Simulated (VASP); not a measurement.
Nd3Si2I:

```
Nd Si I
1.0
     3.60806    2.08311    3.98181
    -3.60806    2.08311    3.98181
     0.00000   -4.16623    3.98181
Nd Si I
3 2 1
Cartesian
  1.6190 -0.9348 8.3773
  0.0000 1.8695 8.3773
  -1.6190 -0.9348 8.3773
  0.0000 0.0000 0.4793
  0.0000 0.0000 3.6049
  0.0000 0.0000 10.6198
```

The cell was generated, and may not be a known phase.

| Quantity | Value |
| --- | --- |
| Program | VASP 6.6.1 |
| Task | relaxation of cell and atoms |
| Functional | PBE |
| Potentials or basis | VASP PAW PBE potentials, release 64 (Nd_3, Si, I), 4f in core |
| Cutoff | 500 eV |
| k mesh | 2 × 2 × 2 |
| Occupations | gaussian, width 0.15 eV |
| Spin | no spin polarisation |

At the start: pressure 31.0 GPa; volume 29.93 Å³/atom.

Q: Where does the relaxation end?

A: Over 25 steps the energy falls by 2523.8 meV/atom and the volume is 33.37 Å³/atom (+11.5 %); space group R3m (No. 160, to 0.1 Å) before and after.

Step by step:
| step | energy change (eV) | largest force (eV/Å) | pressure (GPa) | volume (Å³) |
| --- | --- | --- | --- | --- |
| 1 | 0.0000 | 30.0281 | 31.05 | 179.56 |
| 2 | -1.9959 | 16.0142 | 6.42 | 370.83 |
| 3 | -3.5525 | 14.5806 | 5.65 | 347.47 |
| 4 | -4.8090 | 13.5175 | 5.13 | 328.06 |
| 5 | -8.8113 | 10.2899 | 5.89 | 247.04 |
| 6 | -9.2553 | 8.3837 | 9.86 | 211.69 |
| 7 | -9.2680 | 9.2928 | 8.06 | 223.82 |
| 8 | -11.5171 | 1.2027 | -4.89 | 299.64 |
| 9 | -11.9403 | 1.6572 | -3.05 | 270.42 |
| 10 | -11.9418 | 1.6798 | -2.93 | 269.22 |
| 11 | -12.6605 | 2.2279 | -2.07 | 249.67 |
| 12 | -13.2514 | 1.9146 | 3.41 | 210.42 |
| 13 | -13.3000 | 2.3940 | 0.96 | 222.12 |
| 14 | -13.3166 | 2.2876 | 1.66 | 218.22 |
| 15 | -13.7069 | 1.8850 | 1.62 | 214.98 |
| 16 | -13.7388 | 2.4536 | 1.79 | 213.85 |
| 17 | -14.1835 | 1.8078 | -0.18 | 217.71 |
| 18 | -14.4355 | 1.5477 | -2.47 | 222.41 |
| 19 | -14.7333 | 1.2774 | -2.21 | 213.98 |
| 20 | -14.8397 | 1.0136 | -1.73 | 206.92 |
| 21 | -15.0356 | 1.0197 | 0.07 | 198.36 |
| 22 | -15.0589 | 0.9953 | 1.12 | 194.44 |
| 23 | -15.1231 | 0.4823 | 0.63 | 196.64 |
| 24 | -15.1389 | 0.1903 | 0.33 | 198.49 |
| 25 | -15.1430 | 0.0702 | -0.14 | 200.19 |

Final structure:
```cif
data_structure
_symmetry_space_group_name_H-M 'P 1'
_symmetry_Int_Tables_number 1
_cell_length_a 6.4932
_cell_length_b 6.4932
_cell_length_c 6.4932
_cell_angle_alpha 61.521
_cell_angle_beta 61.521
_cell_angle_gamma 61.521
_cell_volume 200.19
loop_
_atom_site_label
_atom_site_type_symbol
_atom_site_fract_x
_atom_site_fract_y
_atom_site_fract_z
_atom_site_occupancy
Nd1 Nd 0.84763 0.33735 0.84763 1
Nd2 Nd 0.84763 0.84763 0.33735 1
Nd3 Nd 0.33735 0.84763 0.84763 1
Si1 Si 0.15502 0.15502 0.15502 1
Si2 Si 0.30371 0.30371 0.30371 1
I1 I 0.84350 0.84350 0.84350 1
```

Caveat: the k points lie up to 0.58 Å⁻¹ apart in the final cell; the run has no spin polarisation; the relaxation stopped at a loose force limit of 0.08 eV/Å, so its end isn't a converged minimum.

The PBE cell relaxation behind this (6 atoms in its input) took 6.9 min on one MPI rank of Intel Xeon 6975P-C (Granite Rapids). Launch command: `mpirun -np 1 vasp_std > vasp.out`. The host was shared with other jobs.
